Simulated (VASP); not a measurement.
# AlSi16C16 (a cell with a defect) in VASP: a series of runs

Aim: see how the results for AlSi16C16 (a cell with a defect) move with the level of theory and the settings. Levels: LDA, PBE. Tasks: single point.

Program: VASP 6.6.1. These are calculated values, not measurements. Logs are shortened: lines on timing, memory, paths and dates and some standing lists are left out, and cuts for length are marked.

**1. The cell of the first run**

The cell holds a defect, 33 atoms: a = 6.188 Å, b = 6.188 Å, c = 10.129 Å, α = 90.00°, β = 90.00°, γ = 120.00°.

**2. Single point, LDA**

Input file INCAR:

```
PREC = Accurate ; ENCUT = 520
EDIFF = 1E-6 ; ISMEAR = -1
SIGMA = 0.01 ; LREAL = Auto
LASPH = T ; NELM = 120
ALGO = Normal ; ISIF = 2
LWAVE = F ; LCHARG = T
GGA = CA ; LELF = T
LVHAR = T ; NELECT = 130.0
NBANDS = 88 ; GGA_COMPAT = F
```

Input file KPOINTS:

```
Automatic mesh
0
Gamma
  1 1 1
  0.25 0.25 0.25
```

Input file POSCAR:

```
AlSi16C16
1.0
    6.1879230300      0.0000000600      0.0000000000
   -3.0939615600      5.3588985100      0.0000000000
    0.0000000000      0.0000000000     10.1287833600
Si C Al
16 16 1
Direct
    0.3355147600      0.1658086500      0.9433346200
    0.1658498200      0.3315574200      0.4342849700
    0.0189497600      0.0124928600      0.6756456800
    0.0023649000     -0.0008627000      0.1913151200
    0.3215026700      0.6604721400      0.9516519600
    0.1655072300      0.8291517300      0.4354351200
   -0.0049491400      0.5014831400      0.6821004900
    0.0006220100      0.4989876000      0.1953477400
    0.8407225600      0.1738061800      0.9509608800
    0.6680624400      0.3316826500      0.4356011500
    0.4871765100      0.0132431400      0.6768111400
    0.4997807000     -0.0001171100      0.1908600300
    0.8384772900      0.6616700400      0.9498287500
    0.6661577400      0.8318811100      0.4364510200
    0.4872165200      0.4793079800      0.6752039600
    0.5007001000      0.4989207400      0.1910467300
    0.3305630600      0.1689666400      0.7541482400
    0.1678147500      0.3337392900      0.2511476700
    0.0018633600     -0.0023529400      0.4960535100
    0.0083237500      0.0012356600      0.0076167200
    0.3208112100      0.6671779200      0.7537279700
    0.1663865400      0.8331809800      0.2522404800
    0.0009438500      0.4957411500      0.4984719200
   -0.0011393800      0.4983671900      0.0126431000
    0.8351177500      0.1769312900      0.7532676800
    0.6663574200      0.3331858700      0.2517857100
    0.4996859400     -0.0022605600      0.4970657600
    0.4999411200      0.0023817400      0.0054203100
    0.8329569000      0.6644247900      0.7520801500
    0.6664512100      0.8339512600      0.2512301900
    0.4997609900      0.4960136800      0.4955589200
    0.4966514600      0.4956219200      0.0059789400
   -0.3371650400     -0.1666742400      0.8115276700
```

Potentials or basis: VASP PAW LDA potentials, release 64 (Si, C, Al).

Started as:

```console
$ cat potpaw_LDA.64/Si/POTCAR potpaw_LDA.64/C/POTCAR potpaw_LDA.64/Al/POTCAR > POTCAR
$ mpirun -np 1 vasp_std > vasp.out
```

OUTCAR:

```text
PREC = Accurate
   ENCUT = 520
   EDIFF = 1E-6
   ISMEAR = -1
   LREAL = Auto
   LASPH = T
   NELM = 120
   ISIF = 2
   GGA = CA
   NELECT = 130.0

 ion  position               nearest neighbor table
   1  0.336  0.166  0.943-  28 1.87  20 1.87  32 1.88  17 1.92  12 3.07  16 3.08   4 3.08   5 3.09
                             9 3.09  13 3.09  13 3.10   9 3.10   5 3.11
   2  0.166  0.332  0.434-  18 1.86  23 1.88  31 1.89  19 1.90   3 2.98  15 2.99   8 3.01   4 3.04
                            16 3.05   6 3.08  10 3.08  14 3.09  14 3.10   7 3.10  10 3.11   6 3.11
   3  0.019  0.012  0.676-  19 1.82  17 1.85  29 2.02  25 2.03  33 2.35  15 2.89  11 2.90   2 2.98
                             6 3.01  14 3.07   7 3.09   7 3.10
   4  0.002  0.999  0.191-  20 1.86  22 1.87  18 1.89  30 1.90   9 3.03   2 3.04  13 3.04   6 3.05
                            14 3.07  12 3.08   1 3.08  16 3.09   8 3.09   8 3.10  16 3.10  12 3.11
   5  0.322  0.660  0.952-  24 1.84  32 1.90  28 1.91  21 2.01  33 2.32  13 2.99   9 2.99   8 3.01
                            12 3.03  16 3.04   1 3.09   1 3.11
   6  0.166  0.829  0.435-  22 1.86  19 1.88  27 1.90  23 1.90  11 2.99   8 3.01   3 3.01   4 3.05
                             7 3.05  12 3.06  10 3.08   2 3.08  14 3.09  14 3.10   2 3.11  10 3.11
   7  0.995  0.501  0.682-  23 1.86  29 1.88  25 1.88  21 1.89  10 3.05   6 3.05  15 3.08  11 3.08
                             3 3.09   3 3.10   2 3.10  11 3.11  15 3.12
   8  0.001  0.499  0.195-  24 1.85  18 1.87  26 1.88  22 1.88   2 3.01   6 3.01   5 3.01  10 3.02
                             9 3.03  13 3.04   4 3.09  16 3.09  12 3.09  12 3.09  16 3.09   4 3.10
   9  0.841  0.174  0.951-  24 1.85  28 1.91  20 1.91  25 2.00  33 2.31   5 2.99  13 3.03   8 3.03
                             4 3.03  12 3.04   1 3.09   1 3.10
  10  0.668  0.332  0.436-  26 1.86  31 1.88  23 1.89  27 1.89  11 2.98  15 3.00   8 3.02   7 3.05
                            12 3.05  16 3.06   6 3.08   2 3.08  14 3.09  14 3.10   2 3.11   6 3.11
  11  0.487  0.013  0.677-  27 1.83  17 1.85  21 2.01  25 2.02  33 2.34  15 2.88   3 2.90  10 2.98
                             6 2.99   7 3.08  14 3.11   7 3.11
  12  0.500  1.000  0.191-  28 1.88  30 1.88  26 1.89  22 1.89   5 3.03   9 3.04  10 3.05   6 3.06
                            14 3.07   1 3.07   4 3.08  16 3.09   8 3.09   8 3.09  16 3.10   4 3.11
  13  0.838  0.662  0.950-  24 1.85  20 1.91  32 1.92  29 2.00  33 2.33   5 2.99   9 3.03   8 3.04
                            16 3.04   4 3.04   1 3.09   1 3.10
  14  0.666  0.832  0.436-  30 1.88  27 1.88  31 1.90  19 1.90  16 3.06  12 3.07   4 3.07  15 3.07
                             3 3.07  10 3.09   6 3.09   2 3.09   2 3.10   6 3.10  10 3.10  11 3.11
  15  0.487  0.479  0.675-  31 1.82  17 1.85  29 2.01  21 2.06  33 2.35  11 2.88   3 2.89   2 2.99
                            10 3.00  14 3.07   7 3.08   7 3.12
  16  0.501  0.499  0.191-  32 1.87  26 1.88  18 1.88  30 1.90   5 3.04  13 3.04   2 3.05  10 3.06
[... 5 lines left out ...]
  21  0.321  0.667  0.754-   7 1.89  33 1.92   5 2.01  11 2.01  15 2.06
  22  0.166  0.833  0.252-   6 1.86   4 1.87   8 1.88  12 1.89
  23  0.001  0.496  0.498-   7 1.86   2 1.88  10 1.89   6 1.90
  24  0.999  0.498  0.013-   5 1.84  13 1.85   9 1.85   8 1.85
  25  0.835  0.177  0.753-   7 1.88  33 1.93   9 2.00  11 2.02   3 2.03
  26  0.666  0.333  0.252-  10 1.86  16 1.88   8 1.88  12 1.89
  27  0.500  0.998  0.497-  11 1.83  14 1.88  10 1.89   6 1.90
  28  0.500  0.002  0.005-   1 1.87  12 1.88   9 1.91   5 1.91  33 2.65
  29  0.833  0.664  0.752-   7 1.88  33 1.91  13 2.00  15 2.01   3 2.02
  30  0.666  0.834  0.251-  14 1.88  12 1.88  16 1.90   4 1.90
  31  0.500  0.496  0.496-  15 1.82  10 1.88   2 1.89  14 1.90
  32  0.497  0.496  0.006-  16 1.87   1 1.88   5 1.90  13 1.92  33 2.67
  33  0.663  0.833  0.812-  29 1.91  21 1.92  25 1.93   9 2.31   5 2.32  13 2.33  11 2.34  15 2.35
                             3 2.35  28 2.65  32 2.67  20 2.72

  LATTYP: Found a hexagonal cell.
 ALAT       =     6.1879230300
 C/A-ratio  =     1.6368631786

  Lattice vectors:

 A1 = (   6.1879230300,   0.0000000600,   0.0000000000)
 A2 = (  -3.0939615600,   5.3588985100,   0.0000000000)
 A3 = (   0.0000000000,   0.0000000000,  10.1287833600)

Analysis of symmetry for initial positions (statically):
=====================================================================
 Subroutine PRICEL returns:
 Original cell was already a primitive cell.

 Routine SETGRP: Setting up the symmetry group for a
 hexagonal supercell.

 Subroutine GETGRP returns: Found  1 space group operations
 (whereof  1 operations were pure point group operations)
 out of a pool of 24 trial point group operations.

The static configuration has the point symmetry C_1 .

Analysis of symmetry for dynamics (positions and initial velocities):
=====================================================================
 Subroutine PRICEL returns:
 Original cell was already a primitive cell.

 Routine SETGRP: Setting up the symmetry group for a
 hexagonal supercell.

[... 108 lines left out ...]
     0.000000000  0.000000000  0.098728541     0.000000000  0.000000000  1.000000000

  Length of vectors
     0.186605511  0.186605511  0.098728541

  Shift w.r.t. Gamma in fractional coordinates (k-lattice)
     0.250000000  0.250000000  0.250000000

 Subroutine IBZKPT returns following result:
 ===========================================

 Found      6 irreducible k-points:

 Following reciprocal coordinates:
            Coordinates               Weight
  0.250000  0.250000  0.250000      2.000000
 -0.250000  0.500000  0.250000      2.000000
  0.500000  0.250000  0.250000      2.000000
 -0.250000 -0.250000  0.250000      2.000000
  0.250000  0.500000  0.250000      2.000000
  0.500000 -0.250000  0.250000      2.000000
   k-points           NKPTS =      6   k-points in BZ     NKDIM =      6   number of bands    NBANDS=     88
   number of dos      NEDOS =    301   number of ions     NIONS =     33
   total plane-waves  NPLWV = 184320
   dimension x,y,z NGX =    48 NGY =   48 NGZ =   80
   dimension x,y,z NGXF=    96 NGYF=   96 NGZF=  160
   ions per type =              16  16   1
   NGX,Y,Z   is equivalent  to a cutoff of  12.90, 12.90, 13.13 a.u.
   NGXF,Y,Z  is equivalent  to a cutoff of  25.79, 25.79, 26.26 a.u.
 SYSTEM =  unknown system
   PREC   = accura    normal or accurate (medium, high low for compatibility)
   ISTART =      0    job   : 0-new  1-cont  2-samecut
   ICHARG =      2    charge: 1-file 2-atom 10-const
   ISPIN  =      1    spin polarized calculation?
   LNONCOLLINEAR =      F non collinear calculations
   LSORBIT =      F    spin-orbit coupling
   LASPH  =      T    aspherical Exc in radial PAW
   ENCUT  =  520.0 eV  38.22 Ry    6.18 a.u.  11.51 11.51 18.83*2*pi/ulx,y,z
   NELM   =    120;   NELMIN=  2; NELMDL= -5     # of ELM steps
   EDIFF  = 0.1E-05   stopping-criterion for ELM
   LREAL  =      T    real-space projection
   EDIFFG = 0.1E-04   stopping-criterion for IOM
   NSW    =      0    number of steps for IOM
   IBRION =     -1    ionic relax: 0-MD 1-quasi-New 2-CG
   NFREE  =      0    steps in history (QN), initial steepest desc. (CG)
   ISIF   =      2    stress and relaxation
   ISYM   =      2    0-nonsym 1-usesym 2-fastsym
   POTIM  = 0.5000    time-step for ionic-motion
   TEBEG  =    0.0;   TEEND  =   0.0 temperature during run
   PSTRESS=    0.0 pullay stress
   NELECT =     130.0000    total number of electrons
   NUPDOWN=      -1.0000    fix difference up-down
   EMIN   =  10.00;   EMAX   =-10.00  energy-range for DOS
   EFERMI =   0.00;   METHOD = LEGACY
   ISMEAR =    -1;   SIGMA  =   0.01  broadening in eV -4-tet -1-fermi 0-gaus
   EFERMI_NEDOS =   21; number of points for ismear=-14 and -15
   IALGO  =     38    algorithm
   IMIX   =      4    mixing-type and parameters
     AMIX     =   0.40;   BMIX     =  1.00
     AMIX_MAG =   1.60;   BMIX_MAG =  1.00
  volume/ion in A,a.u.               =      10.18        68.68
  Fermi-wavevector in a.u.,A,eV,Ry     =   1.193063  2.254562 19.366523  1.423399
  Thomas-Fermi vector in A             =   2.329086
   LORBIT       =      0    0 simple, 1 ext, 2 COOP (PROOUT), +10 PAW based schemes
   GGA     = CA    functional components
   LHFCALC =     F    Hartree Fock is set to
   AEXX    =    0.0000 exact exchange contribution
   IVDW    =     0    specifies the selected vdW correction
   LEPSILON=     F    determine dielectric tensor
   LRPA    =     F    only Hartree local field effects (RPA)
 non-spin polarized calculation
  energy-cutoff  :      520.00
  volume of cell :      335.88
 maximum number of plane-waves:      9024
 NGX is ok and might be reduce to    48

 number of electron     130.0000000 magnetization

 Free energy of the ion-electron system (eV)
  ---------------------------------------------------
  ext. energy  EPLUGINS =         0.00000000
  ---------------------------------------------------
  free energy    TOTEN  =      -278.34985360 eV

  energy without entropy =     -278.34985360  energy(sigma->0) =     -278.34985360

 E-fermi :  11.1513     XC(G=0): -11.6320

 val. band max:       10.8836752537   @ k =   0.2500   0.5000   0.2500
 cond. band min:      11.6174860875   @ k =  -0.2500   0.5000   0.2500
 fundamental gap:      0.7338108338
 Fermi energy:        11.1513167908

 k-point     1 :       0.2500    0.2500    0.2500
  band No.  band energies     occupation
      1      -6.3852      2.00000
      2      -5.6608      2.00000
      3      -5.4039      2.00000
      4      -5.2568      2.00000
      5      -4.6571      2.00000
      6      -4.6172      2.00000
[... 469 lines left out ...]
     76      13.6386      0.00000
     77      13.7548      0.00000
 [bands above 77 left out]

------------------------ aborting loop because EDIFF is reached ----------------------------------------

  FORCE on cell =-STRESS in cart. coord.  units (eV):
  Direction    XX          YY          ZZ          XY          YZ          ZX
  --------------------------------------------------------------------------------------
  -------------------------------------------------------------------------------------
  Total      -20.3035563    -21.2254326      5.7170283     -0.4263815     -0.2590601     -0.0889571
  in kB      -96.8511933   -101.2486900     27.2711344     -2.0339076     -1.2357577     -0.4243395
  external PRESSURE =     -56.9429163 kB  Pullay stress =       0.0000000 kB

 VOLUME and BASIS-vectors are now :
 -----------------------------------------------------------------------------
  energy-cutoff  :      520.00
  volume of cell :      335.88
      direct lattice vectors                 reciprocal lattice vectors
     6.187923030  0.000000060  0.000000000     0.161605112  0.093302757  0.000000000
    -3.093961560  5.358898510  0.000000000    -0.000000002  0.186605511  0.000000000
     0.000000000  0.000000000 10.128783360     0.000000000  0.000000000  0.098728541

 POSITION                                       TOTAL-FORCE (eV/Angst)
 -----------------------------------------------------------------------------------
      1.56313      0.88855      9.55483        -0.158056      0.150848      0.000690
      0.00044      1.77678      4.39878         0.117927     -0.039015      0.015835
      0.07861      0.06695      6.84347        -0.002250     -0.019053      0.068268
     -3.07666      5.35428      1.93779        -0.186030      0.139526      0.068191
     -0.05404      3.53940      9.63908        -0.026686      0.067603     -0.093660
     -1.54122      4.44334      4.41043         0.137523     -0.048280     -0.004044
[... 25 lines left out ...]
      1.53981      2.65599      0.06056         0.210805     -0.059756      0.000564
      1.52329      4.46571      8.21979        -0.090109      0.034855     -0.079561
 -----------------------------------------------------------------------------------
    total drift:                               -0.001826      0.022991     -0.030962

  FREE ENERGIE OF THE ION-ELECTRON SYSTEM (eV)
  ---------------------------------------------------
  free  energy   TOTEN  =      -278.3498536021 eV

  energy  without entropy=     -278.3498536021  energy(sigma->0) =     -278.34985360
```

Run time: 5.5 min. Hardware: 1 thread of Intel Xeon 8481C, shared host; peak memory 0.4 GiB.

Results:

- Free energy: -278.3499 eV
- Largest force: 0.363 eV/Å

Forces on the atoms (eV/Å):
```
Si  -0.158  0.151  0.001
Si   0.118 -0.039  0.016
Si  -0.002 -0.019  0.068
Si  -0.186  0.140  0.068
Si  -0.027  0.068 -0.094
Si   0.138 -0.048 -0.004
Si   0.226 -0.028  0.020
Si  -0.169  0.058 -0.061
Si  -0.069  0.128  0.034
Si   0.082 -0.046 -0.130
Si   0.016 -0.017 -0.101
Si  -0.095  0.099 -0.043
Si  -0.122  0.017  0.037
Si   0.122 -0.061 -0.019
Si  -0.077  0.067  0.049
Si  -0.091  0.053 -0.053
C    0.026 -0.056 -0.092
C    0.062 -0.183  0.070
C   -0.165  0.120  0.038
C   -0.107 -0.037 -0.223
C    0.293 -0.142  0.001
C    0.215 -0.095 -0.045
C   -0.274  0.236  0.028
C   -0.031 -0.026  0.040
C    0.087 -0.227  0.020
C    0.120 -0.096  0.026
C   -0.197  0.114  0.050
C   -0.028 -0.098  0.203
C    0.134 -0.004  0.039
C    0.183 -0.087  0.014
C   -0.145  0.084  0.121
C    0.211 -0.060  0.001
Al  -0.090  0.035 -0.080
```

Levels at points of the mesh, in eV from the Fermi level:
```
           k point  band 63  band 64  band 65  band 66  band 67  band 68
(0.25, 0.25, 0.25)    -3.82    -3.52    -0.32     0.52     0.56     0.77
```

Caveat: the k points lie up to 0.59 Å⁻¹ apart; the cell carries a net charge on a neutralising background, which shifts energy and pressure; the cell is charged against a uniform background, so pressure and absolute levels hang on convention.

**3. Single point, PBE**

Input file INCAR:

```
SYSTEM = AlSi16C16
ALGO     = Normal         ! electronic algorithm
EDIFF    = 1E-6           ! SCF threshold, eV
ENCUT    = 520            ! plane-wave cutoff, eV
GGA      = PE             ! functional
GGA_COMPAT= .False.      
ISIF     = 2              ! what is computed and relaxed
ISMEAR   = -1             ! smearing method
LASPH    = .True.         ! aspherical terms in the spheres
LCHARG   = .False.        ! write CHGCAR
LREAL    = Auto         
LWAVE    = .False.        ! write WAVECAR
NBANDS   = 88             ! bands
NELECT   = 130.0        
NELM     = 120            ! most SCF steps
PREC     = Accurate       ! precision mode
SIGMA    = 0.01           ! smearing width, eV
```

KPOINTS is that of step 2.

Input file POSCAR:

```
AlSi16C16
1.0
    6.1879230300      0.0000000600      0.0000000000
   -3.0939615600      5.3588985100      0.0000000000
    0.0000000000      0.0000000000     10.1287833600
Si C Al
16 16 1
Direct
    0.3355147963      0.1658086971      0.9433346198
    0.1658498584      0.3315574995      0.4342849327
    0.0189497260      0.0124928656      0.6756457076
    0.0023649146     -0.0008626773      0.1913150801
    0.3215025939      0.6604721052      0.9516520057
    0.1655071639      0.8291517337      0.4354351202
   -0.0049490898      0.5014830931      0.6821004808
    0.0006219385      0.4989876175      0.1953477461
    0.8407226093      0.1738062305      0.9509609059
    0.6680625346      0.3316827062      0.4356011816
    0.4871765438      0.0132432011      0.6768110993
    0.4997806844     -0.0001171939      0.1908600403
    0.8384772808      0.6616701068      0.9498287858
    0.6661577526      0.8318810203      0.4364510369
    0.4872165568      0.4793080082      0.6752039961
    0.5007001192      0.4989208071      0.1910467359
    0.3305629731      0.1689666222      0.7541482258
    0.1678147147      0.3337392911      0.2511476364
    0.0018633377     -0.0023529089      0.4960535556
    0.0083238290      0.0012357016      0.0076167095
    0.3208111923      0.6671779609      0.7537279384
    0.1663864811      0.8331809199      0.2522404626
    0.0009438296      0.4957412414      0.4984719112
   -0.0011393455      0.4983671542      0.0126430782
    0.8351178023      0.1769313131      0.7532676659
    0.6663573673      0.3331858136      0.2517857189
    0.4996859118     -0.0022605448      0.4970657206
    0.4999411380      0.0023818272      0.0054202956
    0.8329568251      0.6644247775      0.7520801590
    0.6664512476      0.8339512218      0.2512301734
    0.4997609446      0.4960136799      0.4955589256
    0.4966515236      0.4956219949      0.0059789017
   -0.3371650674     -0.1666741735      0.8115276739
```

Potentials or basis: VASP PAW PBE potentials, release 64 (Si, C, Al).

Started as:

```console
$ cat potpaw_PBE.64/Si/POTCAR potpaw_PBE.64/C/POTCAR potpaw_PBE.64/Al/POTCAR > POTCAR
$ mpirun -np 1 vasp_std > vasp.out
```

Run time: 5.6 min. Hardware: 1 thread of Intel Xeon 8481C, shared host; peak memory 0.48 GiB.

Results (log left out):

```
Free energy   : -252.0931 eV
Largest force : 0.361 eV/Å
```

Forces on the atoms (eV/Å):
```
Si  -0.160  0.153  0.004
Si   0.120 -0.041  0.038
Si  -0.012 -0.022  0.069
Si  -0.192  0.143  0.081
Si  -0.010  0.078 -0.092
Si   0.142 -0.054  0.021
Si   0.221 -0.028  0.007
Si  -0.172  0.060 -0.022
Si  -0.060  0.105  0.034
Si   0.087 -0.048 -0.104
Si   0.021 -0.011 -0.111
Si  -0.101  0.100 -0.036
Si  -0.144  0.032  0.033
Si   0.124 -0.063  0.009
Si  -0.083  0.078  0.046
Si  -0.090  0.055 -0.044
C    0.019 -0.056 -0.005
C    0.066 -0.188  0.055
C   -0.178  0.113 -0.005
C   -0.076 -0.022 -0.218
C    0.185 -0.211 -0.030
C    0.220 -0.094 -0.057
C   -0.271  0.238  0.012
C   -0.039 -0.031  0.019
C    0.090 -0.099 -0.007
C    0.120 -0.098  0.014
C   -0.187  0.105  0.010
C   -0.054 -0.081  0.209
C    0.251 -0.067  0.008
C    0.187 -0.087  0.002
C   -0.148  0.100  0.077
C    0.214 -0.094  0.003
Al  -0.092  0.034 -0.023
```

Levels at points of the mesh, in eV from the Fermi level:
| k point | band 63 | band 64 | band 65 | band 66 | band 67 | band 68 |
| --- | --- | --- | --- | --- | --- | --- |
| (0.25, 0.25, 0.25) | -3.85 | -3.56 | -0.31 | 0.53 | 0.59 | 0.79 |

Caveat: the k points lie up to 0.59 Å⁻¹ apart; the cell carries a net charge on a neutralising background, which shifts energy and pressure; the cell is charged against a uniform background, so pressure and absolute levels hang on convention.
